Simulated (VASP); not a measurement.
# Cr (Im-3m) in VASP: a series of runs

Cr is run at these levels: r2SCAN; tasks: single point.

Everything below comes from runs of VASP 6.6.1. Logs are shortened: lines on timing, memory, paths and dates and some standing lists are left out, and cuts for length are marked.

## 1. The cell of the first run

Symmetry: Im-3m, No. 229, cubic system. Conventional cell: a = 2.833 Å, b = 2.833 Å, c = 2.833 Å, α = 90.00°, β = 90.00°, γ = 90.00°. Within 3.2 Å of Cr (site symmetry m-3m) lie 14 Cr at 2.45 to 2.83 Å.

## 2. Single point, r2SCAN

Contents of POSCAR:

```
Cr
1.0
   -1.4162783789      1.4162783789      1.4162783789
    1.4162783789     -1.4162783789      1.4162783789
    1.4162783789      1.4162783789     -1.4162783789
Cr
1
Direct
    0.0000000000      0.0000000000      0.0000000000
```

Contents of INCAR.step1:

```
PREC = Accurate
ENCUT = 520
ISMEAR = 0
SIGMA = 0.1
LREAL = False
LASPH = True
NELM = 60
NBANDS = 12
GGA = PE
ALGO = Normal
EDIFF = 1E-4
LWAVE = True
LCHARG = False
```

Contents of INCAR.step2:

```
PREC = Accurate
ENCUT = 520
EDIFF = 1E-6
ISMEAR = 0
SIGMA = 0.1
LREAL = False
LASPH = True
NELM = 60
ALGO = Normal
ISIF = 2
LWAVE = False
LCHARG = False
METAGGA = R2SCAN
LMIXTAU = True
NBANDS = 12
ISTART = 1
```

Contents of KPOINTS:

```
regular mesh
0
Gamma
  10 10 10
```

Potentials or basis: VASP PAW PBE potentials, release 64 (Cr_pv).

Command:

```console
cat potpaw_PBE.64/Cr_pv/POTCAR > POTCAR
cp INCAR.step1 INCAR
mpirun -np 1 vasp_std > vasp.out
cp INCAR.step2 INCAR
mpirun -np 1 vasp_std > vasp.out
```

OUTCAR:

```text
PREC = Accurate
   ENCUT = 520
   EDIFF = 1E-6
   ISMEAR = 0
   LREAL = False
   LASPH = True
   NELM = 60
   ISIF = 2
   METAGGA = R2SCAN
   ISTART = 1

 ion  position               nearest neighbor table
   1  0.000  0.000  0.000-

  LATTYP: Found a body centered cubic cell.
 ALAT       =     2.8325567578

  Lattice vectors:

 A1 = (  -1.4162783789,   1.4162783789,   1.4162783789)
 A2 = (   1.4162783789,  -1.4162783789,   1.4162783789)
 A3 = (   1.4162783789,   1.4162783789,  -1.4162783789)

Analysis of symmetry for initial positions (statically):
=====================================================================
 Subroutine PRICEL returns:
 Original cell was already a primitive cell.

 Routine SETGRP: Setting up the symmetry group for a
 body centered cubic supercell.

 Subroutine GETGRP returns: Found 48 space group operations
 (whereof 48 operations were pure point group operations)
 out of a pool of 48 trial point group operations.

The static configuration has the point symmetry O_h .

Analysis of symmetry for dynamics (positions and initial velocities):
=====================================================================
 Subroutine PRICEL returns:
 Original cell was already a primitive cell.

 Routine SETGRP: Setting up the symmetry group for a
 body centered cubic supercell.

 Subroutine GETGRP returns: Found 48 space group operations
 (whereof 48 operations were pure point group operations)
 out of a pool of 48 trial point group operations.

The dynamic configuration has the point symmetry O_h .

 Subroutine INISYM returns: Found 48 space group operations
 (whereof 48 operations are pure point group operations),
 and found     1 'primitive' translations

----------------------------------------------------------------------------------------

                                     Primitive cell

  volume of cell :      11.3633

  direct lattice vectors                    reciprocal lattice vectors
    -1.416278379  1.416278379  1.416278379     0.000000000  0.353037939  0.353037939
     1.416278379 -1.416278379  1.416278379     0.353037939  0.000000000  0.353037939
     1.416278379  1.416278379 -1.416278379     0.353037939  0.353037939  0.000000000

  length of vectors
     2.453066110  2.453066110  2.453066110     0.499271041  0.499271041  0.499271041

  position of ions in fractional coordinates (direct lattice)
[... 77 lines left out ...]
   EDIFF  = 0.1E-05   stopping-criterion for ELM
   LREAL  =      F    real-space projection
   EDIFFG = 0.1E-04   stopping-criterion for IOM
   NSW    =      0    number of steps for IOM
   IBRION =     -1    ionic relax: 0-MD 1-quasi-New 2-CG
   NFREE  =      0    steps in history (QN), initial steepest desc. (CG)
   ISIF   =      2    stress and relaxation
   ISYM   =      2    0-nonsym 1-usesym 2-fastsym
   POTIM  = 0.5000    time-step for ionic-motion
   TEBEG  =    0.0;   TEEND  =   0.0 temperature during run
   PSTRESS=    0.0 pullay stress
   NELECT =      12.0000    total number of electrons
   NUPDOWN=      -1.0000    fix difference up-down
   EMIN   =  10.00;   EMAX   =-10.00  energy-range for DOS
   EFERMI =   0.00;   METHOD = LEGACY
   ISMEAR =     0;   SIGMA  =   0.10  broadening in eV -4-tet -1-fermi 0-gaus
   EFERMI_NEDOS =   21; number of points for ismear=-14 and -15
   IALGO  =     38    algorithm
   IMIX   =      4    mixing-type and parameters
     AMIX     =   0.40;   BMIX     =  1.00
     AMIX_MAG =   1.60;   BMIX_MAG =  1.00
  volume/ion in A,a.u.               =      11.36        76.68
  Fermi-wavevector in a.u.,A,eV,Ry     =   1.667119  3.150398 37.814482  2.779286
  Thomas-Fermi vector in A             =   2.753196
   LORBIT       =      0    0 simple, 1 ext, 2 COOP (PROOUT), +10 PAW based schemes
   METAGGA = R2SCAN    functional components
   LHFCALC =     F    Hartree Fock is set to
   AEXX    =    0.0000 exact exchange contribution
   IVDW    =     0    specifies the selected vdW correction
   LEPSILON=     F    determine dielectric tensor
   LRPA    =     F    only Hartree local field effects (RPA)
 non-spin polarized calculation
 Gauss-broadening in eV      SIGMA  =   0.10
  energy-cutoff  :      520.00
  volume of cell :       11.36
 maximum number of plane-waves:       321
   NGX =  9   NGY =  9   NGZ =  9

 number of electron      12.0000005 magnetization

 Free energy of the ion-electron system (eV)
  ---------------------------------------------------
  ext. energy  EPLUGINS =         0.00000000
  ---------------------------------------------------
  free energy    TOTEN  =       -14.79933886 eV

  energy without entropy =      -14.79506561  energy(sigma->0) =      -14.79720224

 E-fermi :  11.1781     XC(G=0): -15.1008

 val. band max:       11.0980356825   @ k =   0.1000   0.1000   0.0000
 cond. band min:      11.1820986814   @ k =  -0.3000   0.3000   0.3000
 fundamental gap:      0.0840629989
 Fermi energy:        11.1781211726

 k-point     1 :       0.0000    0.0000    0.0000
  band No.  band energies     occupation
      1     -33.2020      2.00000
      2     -33.2020      2.00000
      3     -33.2020      2.00000
      4       2.6675      2.00000
      5      10.1418      2.00000
      6      10.1418      2.00000
      7      10.1418      2.00000
      8      12.5470      0.00000
      9      12.5470      0.00000
     10      14.2947      0.00000
     11      34.3840      0.00000
     12      34.3840      0.00000
[... 331 lines left out ...]
 k-point    24 :      -0.3000    0.3000    0.1000
  band No.  band energies     occupation
      1     -33.8575      2.00000
      2     -33.4429      2.00000
      3     -33.2795      2.00000
      4       6.1307      2.00000
      5       9.3332      2.00000
      6       9.6841      2.00000
      7      11.6641      0.00000
      8      12.4287      0.00000
      9      13.1978      0.00000
     10      14.3017      0.00000
     11      27.1022      0.00000
     12      31.0300      0.00000

 [... further k-points ...]
[... 5 lines left out ...]
  --------------------------------------------------------------------------------------
  -------------------------------------------------------------------------------------
  Total        0.0301470      0.0301470      0.0301470      0.0000000      0.0000000     -0.0000000
  in kB        4.2505808      4.2505808      4.2505808      0.0000000      0.0000000     -0.0000000
  external PRESSURE =       4.2505808 kB  Pullay stress =       0.0000000 kB

 VOLUME and BASIS-vectors are now :
 -----------------------------------------------------------------------------
  energy-cutoff  :      520.00
  volume of cell :       11.36
      direct lattice vectors                 reciprocal lattice vectors
    -1.416278379  1.416278379  1.416278379     0.000000000  0.353037939  0.353037939
     1.416278379 -1.416278379  1.416278379     0.353037939  0.000000000  0.353037939
     1.416278379  1.416278379 -1.416278379     0.353037939  0.353037939  0.000000000

 POSITION                                       TOTAL-FORCE (eV/Angst)
 -----------------------------------------------------------------------------------
      0.00000      0.00000      0.00000         0.000000     -0.000000      0.000000
 -----------------------------------------------------------------------------------
    total drift:                                0.000000      0.000000      0.000000

  FREE ENERGIE OF THE ION-ELECTRON SYSTEM (eV)
  ---------------------------------------------------
  free  energy   TOTEN  =       -14.7993388639 eV

  energy  without entropy=      -14.7950656133  energy(sigma->0) =      -14.79720224
```

Wall time 20 s (1 thread of Intel Xeon 6975P-C, shared host); peak memory 0.12 GiB.

What came out:

```yaml
Free_energy: -14.7993 eV
Pressure: 0.4 GPa
Band_gap_on_the_k_mesh: zero (band 6 reaches 13.67 eV, above the bottom of band 7 at 10.14 eV)
```

Caveat: the PAW data sets were made with another functional, which shifts forces and pressure a little; the run has no spin polarisation. Spin polarisation is off, so any magnetic state and its effect on volume and gap are missing.

## 3. Single point, r2SCAN

This run uses another cell than the first one, of 11.32 Å³/atom, 0.996 times its volume.

Contents of POSCAR:

```
Cr
1.0
   -1.4146043721      1.4146043721      1.4146043721
    1.4146043721     -1.4146043721      1.4146043721
    1.4146043721      1.4146043721     -1.4146043721
Cr
1
Direct
    0.0000000000      0.0000000000      0.0000000000
```

Contents of INCAR.step1:

```
SYSTEM = Cr
ALGO = Normal
EDIFF = 1E-4
ENCUT = 520
GGA = PE
ISMEAR = 0
LASPH = .True.
LCHARG = .False.
LREAL = .False.
LWAVE = .True.
NBANDS = 12
NELM = 80
PREC = Accurate
SIGMA = 0.1
```

Contents of INCAR.step2:

```
SYSTEM = Cr
ALGO = Normal
EDIFF = 1E-6
ENCUT = 520
ISIF = 2
ISMEAR = 0
ISTART = 1
LASPH = .True.
LCHARG = .False.
LMIXTAU = .True.
LREAL = .False.
LWAVE = .False.
METAGGA = R2SCAN
NBANDS = 12
NELM = 80
PREC = Accurate
SIGMA = 0.1
```

Contents of KPOINTS:

```
k-points
0
Gamma
  20 20 20
  0 0 0
```

Potentials or basis: VASP PAW PBE potentials, release 64 (Cr_pv).

Command:

```console
cat potpaw_PBE.64/Cr_pv/POTCAR > POTCAR
cp INCAR.step1 INCAR
mpirun -np 1 vasp_std > vasp.out
cp INCAR.step2 INCAR
mpirun -np 1 vasp_std > vasp.out
```

Wall time 74 s (1 thread of Intel Xeon 6975P-C, shared host); peak memory 0.15 GiB.

Results (log left out):

| Quantity | Value |
| --- | --- |
| Free energy | -14.8091 eV |
| Pressure | 0.6 GPa |
| Band gap on the k mesh | zero (band 6 reaches 13.77 eV, above the bottom of band 7 at 10.21 eV) |

Levels at points of the mesh, in eV from the Fermi level:
```tsv
k point	band 3	band 4	band 5	band 6	band 7	band 8	band 9	band 10
(0.00, 0.00, 0.00)	-44.33	-8.51	-1.01	-1.01	-1.01	1.42	1.42	3.20
(0.50, 0.00, 0.00)	-44.34	-4.78	-2.68	0.98	1.34	1.78	2.96	3.13
(0.50, 0.50, 0.50)	-45.02	-4.55	-4.55	2.54	2.54	2.54	3.13	11.15
```

Caveat: the PAW data sets were made with another functional, which shifts forces and pressure a little; the run has no spin polarisation. Spin polarisation is off, so any magnetic state and its effect on volume and gap are missing.
